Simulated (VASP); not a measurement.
# ScPb26S27 (a cell with a defect) in VASP: electric field gradients with PBE

Aim: the electric field gradients of ScPb26S27 (a cell with a defect) with PBE.

Everything below comes from runs of VASP 6.6.1. Logs are shortened: lines on timing, memory, paths and dates and some standing lists are left out, and cuts for length are marked.

## Step 1: The cell of the first run

The cell holds a defect, 54 atoms: a = 12.583 Å, b = 12.583 Å, c = 12.583 Å, α = 60.00°, β = 60.00°, γ = 60.00°.

## Step 2: Electric field gradients, PBE

File INCAR:

```
SYSTEM = ScPb26S27
ALGO = Normal ; EDIFF = 1E-8
ENCUT = 520 ; GGA = PE
ISIF = 2 ; ISMEAR = -1
LASPH = .True. ; LCHARG = .False.
LEFG = .True. ; LREAL = Auto
LUSENCCL = .False. ; LWAVE = .False.
NBANDS = 302 ; NELECT = 536.0
NELM = 60 ; PREC = Accurate
SIGMA = 0.01
```

File KPOINTS:

```
k-points
0
Gamma
  2 2 2
  0 0 0
```

File POSCAR:

```
ScPb26S27
1.0
    0.0000000000      8.8972500000      8.8972500000
    8.8972500000      0.0000000000      8.8972500000
    8.8972500000      8.8972500000      0.0000000000
Sc Pb S
1 26 27
Direct
    0.0000000000      0.0000000000      0.0000000000
    0.0000000000      0.0000000000      0.3333333333
    0.0000000000      0.0000000000      0.6666666667
    0.0000000000      0.3333333333      0.0000000000
    0.0000000000      0.3333333333      0.3333333333
    0.0000000000      0.3333333333      0.6666666667
    0.0000000000      0.6666666667      0.0000000000
    0.0000000000      0.6666666667      0.3333333333
    0.0000000000      0.6666666667      0.6666666667
    0.3333333333      0.0000000000      0.0000000000
    0.3333333333      0.0000000000      0.3333333333
    0.3333333333      0.0000000000      0.6666666667
    0.3333333333      0.3333333333      0.0000000000
    0.3333333333      0.3333333333      0.3333333333
    0.3333333333      0.3333333333      0.6666666667
    0.3333333333      0.6666666667      0.0000000000
    0.3333333333      0.6666666667      0.3333333333
    0.3333333333      0.6666666667      0.6666666667
    0.6666666667      0.0000000000      0.0000000000
    0.6666666667      0.0000000000      0.3333333333
    0.6666666667      0.0000000000      0.6666666667
    0.6666666667      0.3333333333      0.0000000000
    0.6666666667      0.3333333333      0.3333333333
    0.6666666667      0.3333333333      0.6666666667
    0.6666666667      0.6666666667      0.0000000000
    0.6666666667      0.6666666667      0.3333333333
    0.6666666667      0.6666666667      0.6666666667
    0.1666666667      0.1666666667      0.1666666667
    0.1666666667      0.1666666667      0.5000000000
    0.1666666667      0.1666666667      0.8333333333
    0.1666666667      0.5000000000      0.1666666667
    0.1666666667      0.5000000000      0.5000000000
    0.1666666667      0.5000000000      0.8333333333
    0.1666666667      0.8333333333      0.1666666667
    0.1666666667      0.8333333333      0.5000000000
    0.1666666667      0.8333333333      0.8333333333
    0.5000000000      0.1666666667      0.1666666667
    0.5000000000      0.1666666667      0.5000000000
    0.5000000000      0.1666666667      0.8333333333
    0.5000000000      0.5000000000      0.1666666667
    0.5000000000      0.5000000000      0.5000000000
    0.5000000000      0.5000000000      0.8333333333
    0.5000000000      0.8333333333      0.1666666667
    0.5000000000      0.8333333333      0.5000000000
    0.5000000000      0.8333333333      0.8333333333
    0.8333333333      0.1666666667      0.1666666667
    0.8333333333      0.1666666667      0.5000000000
    0.8333333333      0.1666666667      0.8333333333
    0.8333333333      0.5000000000      0.1666666667
    0.8333333333      0.5000000000      0.5000000000
    0.8333333333      0.5000000000      0.8333333333
    0.8333333333      0.8333333333      0.1666666667
    0.8333333333      0.8333333333      0.5000000000
    0.8333333333      0.8333333333      0.8333333333
```

Potentials or basis: VASP PAW PBE potentials, release 64 (Sc_sv, Pb_d, S).

The run is started by

```
$ cat potpaw_PBE.64/Sc_sv/POTCAR potpaw_PBE.64/Pb_d/POTCAR potpaw_PBE.64/S/POTCAR > POTCAR
$ mpirun -np 1 vasp_std > vasp.out
```

OUTCAR:

```text
SYSTEM = ScPb26S27
   EDIFF = 1E-8
   ENCUT = 520
   GGA = PE
   ISIF = 2
   ISMEAR = -1
   LASPH = .True.
   LREAL = Auto
   NELECT = 536.0
   NELM = 60
   PREC = Accurate

 ion  position               nearest neighbor table
   1  0.000  0.000  0.000-  30 2.97  34 2.97  36 2.97  46 2.97  48 2.97  52 2.97
   2  0.000  0.000  0.333-  34 2.97  46 2.97  35 2.97  28 2.97  47 2.97  53 2.97
   3  0.000  0.000  0.667-  36 2.97  48 2.97  29 2.97  47 2.97  35 2.97  54 2.97
   4  0.000  0.333  0.000-  30 2.97  46 2.97  33 2.97  28 2.97  49 2.97  51 2.97
   5  0.000  0.333  0.333-  28 2.97  47 2.97  49 2.97  29 2.97  31 2.97  50 2.97
   6  0.000  0.333  0.667-  29 2.97  30 2.97  48 2.97  51 2.97  50 2.97  32 2.97
[... 46 lines left out ...]
  53  0.833  0.833  0.500-  27 2.97  20 2.97   8 2.97   2 2.97  21 2.97   9 2.97
  54  0.833  0.833  0.833-   9 2.97  21 2.97  25 2.97  19 2.97   7 2.97   3 2.97

  LATTYP: Found a face centered cubic cell.
 ALAT       =    17.7945000000

  Lattice vectors:

 A1 = (   0.0000000000,   8.8972500000,   8.8972500000)
 A2 = (   8.8972500000,   0.0000000000,   8.8972500000)
 A3 = (   8.8972500000,   8.8972500000,   0.0000000000)

Analysis of symmetry for initial positions (statically):
=====================================================================
 Subroutine PRICEL returns:
 Original cell was already a primitive cell.

 Routine SETGRP: Setting up the symmetry group for a
 face centered cubic supercell.

 Subroutine GETGRP returns: Found 48 space group operations
 (whereof 48 operations were pure point group operations)
 out of a pool of 48 trial point group operations.

The static configuration has the point symmetry O_h .

Analysis of symmetry for dynamics (positions and initial velocities):
=====================================================================
 Subroutine PRICEL returns:
 Original cell was already a primitive cell.

 Routine SETGRP: Setting up the symmetry group for a
 face centered cubic supercell.

 Subroutine GETGRP returns: Found 48 space group operations
 (whereof 48 operations were pure point group operations)
 out of a pool of 48 trial point group operations.

The dynamic configuration has the point symmetry O_h .

 Subroutine INISYM returns: Found 48 space group operations
 (whereof 48 operations are pure point group operations),
[... 1085 lines left out ...]
  FORCE on cell =-STRESS in cart. coord.  units (eV):
  Direction    XX          YY          ZZ          XY          YZ          ZX
  --------------------------------------------------------------------------------------
  -------------------------------------------------------------------------------------
  Total        2.0733645      2.0733645      2.0733645      0.0000000      0.0000000      0.0000000
  in kB        2.3582447      2.3582447      2.3582447      0.0000000      0.0000000      0.0000000
  external PRESSURE =       2.3582447 kB  Pullay stress =       0.0000000 kB

 VOLUME and BASIS-vectors are now :
 -----------------------------------------------------------------------------
  energy-cutoff  :      520.00
  volume of cell :     1408.63
      direct lattice vectors                 reciprocal lattice vectors
     0.000000000  8.897250000  8.897250000    -0.056197140  0.056197140  0.056197140
     8.897250000  0.000000000  8.897250000     0.056197140 -0.056197140  0.056197140
     8.897250000  8.897250000  0.000000000     0.056197140  0.056197140 -0.056197140

 POSITION                                       TOTAL-FORCE (eV/Angst)
 -----------------------------------------------------------------------------------
      0.00000      0.00000      0.00000         0.000000     -0.000000     -0.000000
      2.96575      2.96575      0.00000         0.094812      0.094812     -0.000000
      5.93150      5.93150      0.00000        -0.094812     -0.094812     -0.000000
      2.96575      0.00000      2.96575         0.094812     -0.000000      0.094812
      5.93150      2.96575      2.96575        -0.022502      0.022502      0.022502
      8.89725      5.93150      2.96575         0.000000     -0.094812      0.094812
[... 46 lines left out ...]
     11.86300     11.86300     14.82875        -0.024570     -0.024570      0.024570
     14.82875     14.82875     14.82875         0.024570      0.024570      0.024570
 -----------------------------------------------------------------------------------
    total drift:                                0.000000      0.000000      0.000000

  FREE ENERGIE OF THE ION-ELECTRON SYSTEM (eV)
  ---------------------------------------------------
  free  energy   TOTEN  =      -246.9314106762 eV

  energy  without entropy=     -246.9314106762  energy(sigma->0) =     -246.93141068

 Electric field gradients (V/A^2)
---------------------------------------------------------------------
 ion       V_xx      V_yy      V_zz      V_xy      V_xz      V_yz
---------------------------------------------------------------------
   1       0.000     0.000    -0.000     0.002     0.002     0.002
   2      11.286    11.286   -22.573     8.417    -0.001    -0.001
   3      11.286    11.286   -22.573     8.417    -0.001    -0.001
   4      11.286   -22.573    11.286    -0.001     8.417    -0.001
   5       0.000    -0.000    -0.000     0.141     0.141    -0.143
   6     -22.573    11.286    11.286    -0.001    -0.001    -8.420
[... 46 lines left out ...]
  53      -0.000    -0.000     0.000     0.146    -0.147    -0.147
  54      -0.000    -0.000    -0.000     0.146     0.146     0.146
---------------------------------------------------------------------

 Electric field gradients after diagonalization (V/A^2)
 (convention: |V_zz| > |V_xx| > |V_yy|)
----------------------------------------------------------------------
 ion       V_xx      V_yy      V_zz     asymmetry (V_yy - V_xx)/ V_zz
----------------------------------------------------------------------
   1      -0.002    -0.002     0.003       0.000
   2      19.704     2.869   -22.573       0.746
   3      19.704     2.869   -22.573       0.746
   4      19.704     2.869   -22.573       0.746
   5       0.143     0.140    -0.284       0.011
   6      19.706     2.866   -22.573       0.746
[... 46 lines left out ...]
  53      -0.148    -0.146     0.294       0.004
  54      -0.146    -0.146     0.293       0.000
----------------------------------------------------------------------

           NMR quadrupolar parameters

 Cq : quadrupolar parameter    Cq=e*Q*V_zz/h
 eta: asymmetry parameters     (V_yy - V_xx)/ V_zz
 Q  : nuclear electric quadrupole moment in mb (millibarn)
----------------------------------------------------------------------
 ion       Cq(MHz)       eta       Q (mb)
----------------------------------------------------------------------
   1       0.000       0.000       1.000
   2      -0.055       0.746       1.000
   3      -0.055       0.746       1.000
   4      -0.055       0.746       1.000
   5      -0.001       0.011       1.000
   6      -0.055       0.746       1.000
[... 46 lines left out ...]
  53       0.001       0.004       1.000
  54       0.001       0.000       1.000
----------------------------------------------------------------------
```

It took 6.9 min on 1 × NVIDIA H100 80GB with 1 thread of Intel Xeon Platinum 8481C at 2.70GHz (Sapphire Rapids), shared host; peak memory 2.5 GiB.

What came out:

```yaml
Free_energy: -246.9314 eV
Largest_force: 1.354 eV/Å
Largest_electric_field_gradient_by_atom: Sc +0.0; Pb -22.6, -0.3, +64.0 (each value once); S +0.3, +5.8, -3.6, -0.0 (each value once) V/Å²
```

Forces in eV/Å, atoms in the order of the input:
```
Sc   0.000  0.000  0.000
Pb   0.095  0.095  0.000
Pb  -0.095 -0.095  0.000
Pb   0.095  0.000  0.095
Pb  -0.023  0.023  0.023
Pb   0.000 -0.095  0.095
Pb  -0.095  0.000 -0.095
Pb   0.000  0.095 -0.095
Pb   0.023 -0.023 -0.023
Pb   0.000  0.095  0.095
Pb   0.023 -0.023  0.023
Pb  -0.095  0.000  0.095
Pb   0.023  0.023 -0.023
Pb  -0.023 -0.023 -0.023
Pb   0.000  0.000  0.143
Pb  -0.095  0.095  0.000
Pb   0.000  0.143  0.000
Pb  -0.143  0.000  0.000
Pb   0.000 -0.095 -0.095
Pb   0.095  0.000 -0.095
Pb  -0.023  0.023 -0.023
Pb   0.095 -0.095  0.000
Pb   0.143  0.000  0.000
Pb   0.000 -0.143  0.000
Pb  -0.023 -0.023  0.023
Pb   0.000  0.000 -0.143
Pb   0.023  0.023  0.023
S   -0.025 -0.025 -0.025
S    0.025  0.025 -0.025
S    0.000  0.000 -1.354
S    0.025 -0.025  0.025
S    0.000 -0.002 -0.002
S    0.002  0.000 -0.002
S    0.000 -1.354  0.000
S    0.002 -0.002  0.000
S    1.354  0.000  0.000
S   -0.025  0.025  0.025
S   -0.002  0.000 -0.002
S    0.000  0.002 -0.002
S   -0.002 -0.002  0.000
S    0.000  0.000  0.000
S    0.002  0.002  0.000
S    0.000 -0.002  0.002
S    0.002  0.000  0.002
S    0.025 -0.025 -0.025
S   -1.354  0.000  0.000
S   -0.002  0.002  0.000
S    0.000  1.354  0.000
S   -0.002  0.000  0.002
S    0.000  0.002  0.002
S   -0.025  0.025 -0.025
S    0.000  0.000  1.354
S   -0.025 -0.025  0.025
S    0.025  0.025  0.025
```

Electric field gradients, principal values (V/Å²):
| atom | least | middle | greatest (by size) |
| --- | --- | --- | --- |
| 1 Sc | -0.002 | -0.002 | 0.003 |
| 2 Pb | 2.869 | 19.704 | -22.573 |
| 3 Pb | 2.869 | 19.704 | -22.573 |
| 4 Pb | 2.869 | 19.704 | -22.573 |
| 5 Pb | 0.140 | 0.143 | -0.284 |
| 6 Pb | 2.866 | 19.706 | -22.573 |
| 7 Pb | 2.869 | 19.704 | -22.573 |
| 8 Pb | 2.866 | 19.706 | -22.573 |
| 9 Pb | 0.140 | 0.143 | -0.284 |
| 10 Pb | 2.869 | 19.704 | -22.573 |
| 11 Pb | 0.140 | 0.143 | -0.284 |
| 12 Pb | 2.866 | 19.706 | -22.573 |
| 13 Pb | 0.140 | 0.143 | -0.284 |
| 14 Pb | 0.143 | 0.143 | -0.287 |
| 15 Pb | -32.010 | -32.013 | 64.023 |
| 16 Pb | 2.866 | 19.706 | -22.573 |
| 17 Pb | -32.010 | -32.013 | 64.023 |
| 18 Pb | -32.010 | -32.013 | 64.023 |
| 19 Pb | 2.869 | 19.704 | -22.573 |
| 20 Pb | 2.866 | 19.706 | -22.573 |
| 21 Pb | 0.140 | 0.143 | -0.284 |
| 22 Pb | 2.866 | 19.706 | -22.573 |
| 23 Pb | -32.010 | -32.013 | 64.023 |
| 24 Pb | -32.010 | -32.013 | 64.023 |
| 25 Pb | 0.140 | 0.143 | -0.284 |
| 26 Pb | -32.010 | -32.013 | 64.023 |
| 27 Pb | 0.143 | 0.143 | -0.287 |
| 28 S | -0.146 | -0.146 | 0.293 |
| 29 S | -0.146 | -0.148 | 0.294 |
| 30 S | -2.903 | -2.904 | 5.806 |
| 31 S | -0.146 | -0.148 | 0.294 |
| 32 S | 1.128 | 2.429 | -3.558 |
| 33 S | 1.128 | 2.430 | -3.558 |
| 34 S | -2.903 | -2.904 | 5.806 |
| 35 S | 1.128 | 2.430 | -3.558 |
| 36 S | -2.903 | -2.904 | 5.806 |
| 37 S | -0.146 | -0.148 | 0.294 |
| 38 S | 1.128 | 2.429 | -3.558 |
| 39 S | 1.128 | 2.430 | -3.558 |
| 40 S | 1.128 | 2.429 | -3.558 |
| 41 S | 0.000 | 0.000 | -0.001 |
| 42 S | 1.128 | 2.429 | -3.558 |
| 43 S | 1.128 | 2.430 | -3.558 |
| 44 S | 1.128 | 2.429 | -3.558 |
| 45 S | -0.146 | -0.148 | 0.294 |
| 46 S | -2.903 | -2.904 | 5.806 |
| 47 S | 1.128 | 2.430 | -3.558 |
| 48 S | -2.903 | -2.904 | 5.806 |
| 49 S | 1.128 | 2.430 | -3.558 |
| 50 S | 1.128 | 2.429 | -3.558 |
| 51 S | -0.146 | -0.148 | 0.294 |
| 52 S | -2.903 | -2.904 | 5.806 |
| 53 S | -0.146 | -0.148 | 0.294 |
| 54 S | -0.146 | -0.146 | 0.293 |

Caveat: the cell carries a net charge on a neutralising background, which shifts energy and pressure; the cell is charged against a uniform background, so pressure and absolute levels hang on convention; without QUAD_EFG the Cq values of the log hold for a quadrupole moment of 1 mb, not for the nuclei.
